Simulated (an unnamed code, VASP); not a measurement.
## One calculation of ScAl3N4, two programs

File POSCAR:

```
ScAl3N4
1.0
    4.8312459312     -2.7870815656     -0.0047364686
   -3.2259568634     -0.0174676097     -4.9425476815
    3.2583033716      5.6390760687     -0.0013518177
Sc Al N
2 6 8
Direct
    0.3527486540      0.0418880742      0.0052125540
    0.9423197540      0.5346303814      0.1354233127
    0.8327735358      0.0099533744      0.2578683476
    0.3431450835      0.0186036690      0.5094624804
    0.8469520990      0.0198502215      0.7488138598
    0.4187690450      0.5116695954      0.3877317096
    0.9260123048      0.5162829026      0.6287869100
    0.4272001623      0.5268781486      0.8723383673
    0.6032318699      0.5828850579      0.1482294529
    0.1432282072      0.6016356665      0.4171437870
    0.6387057628      0.5987781343      0.6464988687
    0.1375093529      0.5999978464      0.8852714787
    0.7354511719      0.0895505111      0.0223867765
    0.1999377919      0.0851577772      0.2863952777
    0.7105655643      0.0960137626      0.5236471498
    0.2134496408      0.1102248769      0.7607896674
```

The input INCAR.step1:

```
  PREC = Accurate
  ENCUT = 520
  ISMEAR = 0
  SIGMA = 0.01
  LREAL = Auto
  LASPH = True
  NELM = 100
  NBANDS = 54
  GGA = PE
  ALGO = Normal
  EDIFF = 1E-4
  LWAVE = True
  LCHARG = False
  KPAR = 4
```

The input INCAR.step2:

```
  PREC = Accurate
  ENCUT = 520
  EDIFF = 1E-6
  ISMEAR = 0
  SIGMA = 0.01
  LREAL = Auto
  LASPH = True
  NELM = 100
  ALGO = Normal
  ISIF = 2
  LWAVE = False
  LCHARG = False
  METAGGA = R2SCAN
  LMIXTAU = True
  NBANDS = 54
  ISTART = 1
  KPAR = 4
```

KPOINTS

```
Automatic mesh
0
Gamma
  6 6 6
```

Input for the unnamed code:

```yaml
crystal:
  lattice:
    - [4.8312459312, -2.7870815656, -0.0047364686]
    - [-3.2259568634, -0.0174676097, -4.9425476815]
    - [3.2583033716, 5.6390760687, -0.0013518177]
  atoms:
    - { symbol: Sc, position: [0.352748654, 0.0418880742, 0.005212554] }
    - { symbol: Al, position: [0.8327735358, 0.0099533744, 0.2578683476] }
    - { symbol: Al, position: [0.3431450835, 0.018603669, 0.5094624804] }
    - { symbol: Al, position: [0.846952099, 0.0198502215, 0.7488138598] }
    - { symbol: Sc, position: [0.942319754, 0.5346303814, 0.1354233127] }
    - { symbol: Al, position: [0.418769045, 0.5116695954, 0.3877317096] }
    - { symbol: Al, position: [0.9260123048, 0.5162829026, 0.62878691] }
    - { symbol: Al, position: [0.4272001623, 0.5268781486, 0.8723383673] }
    - { symbol: "N", position: [0.6032318699, 0.5828850579, 0.1482294529] }
    - { symbol: "N", position: [0.1432282072, 0.6016356665, 0.417143787] }
    - { symbol: "N", position: [0.6387057628, 0.5987781343, 0.6464988687] }
    - { symbol: "N", position: [0.1375093529, 0.5999978464, 0.8852714787] }
    - { symbol: "N", position: [0.7354511719, 0.0895505111, 0.0223867765] }
    - { symbol: "N", position: [0.1999377919, 0.0851577772, 0.2863952777] }
    - { symbol: "N", position: [0.7105655643, 0.0960137626, 0.5236471498] }
    - { symbol: "N", position: [0.2134496408, 0.1102248769, 0.7607896674] }
basis:
  ecutwfc: 600.0
  xc_grid: 2
kpoints:
  mp_grid: { grid: [6, 6, 6] }
hamiltonian:
  xc: r2scan
  pseudopotentials: { kind: paw, paw: { folder: soft_1 } }
scf:
  occupations: { method: fixed }
output:
  forces: true
  stress: true
  eigenvalues: true
  polarization: {}
```

Change from the starting cell: polar distortion scaled by 0.70.

Alike in both runs: task single point; functional r2SCAN; k mesh 6 × 6 × 6; no spin polarisation.

```csv
,VASP,unnamed code
version,VASP 6.6.1,unnamed code
potentials or method,"VASP PAW PBE potentials, release 64 (Sc_sv, Al, N)","scalar-relativistic, plane waves, PAW"
plane-wave cutoff (eV),520,600
occupations,"gaussian, width 0.01 eV",fixed
valence electrons in the cell,80,80
```

|  | VASP | unnamed code | unnamed code less VASP |
| --- | --- | --- | --- |
| gap on the k mesh at the Fermi level (eV) | 3.41 | 3.41 | -0.007 |
| least direct gap on the mesh (eV) | 3.71 | 3.68 | -0.024 |
| pressure (GPa) | 1.1 | 0.9 | -0.18 |
| rms of the force components (eV/Å) | 0.661 | 0.633 | -0.0277 |

VASP's potentials were made for PBE, not for r2SCAN.

Time and hardware:

|  | unnamed code | VASP |
| --- | --- | --- |
| wall time | 41 s | not given |
| run on | 8 threads | 4 cores (one MPI rank each) |
| processor | Intel Xeon 6975P-C (Granite Rapids) | virtual AMD Turin |
| launch command | `dft run input.yaml --threads 8 --pin off --max-ram 24576MiB --backend cpu --events-out ev --progress --plain --runs-dir out` | `mpirun -np 4 vasp_std > vasp.out` |

Each run was timed once on a shared host, so it is rough. A run may also have computed things that aren't shown. The unnamed code was a development build.
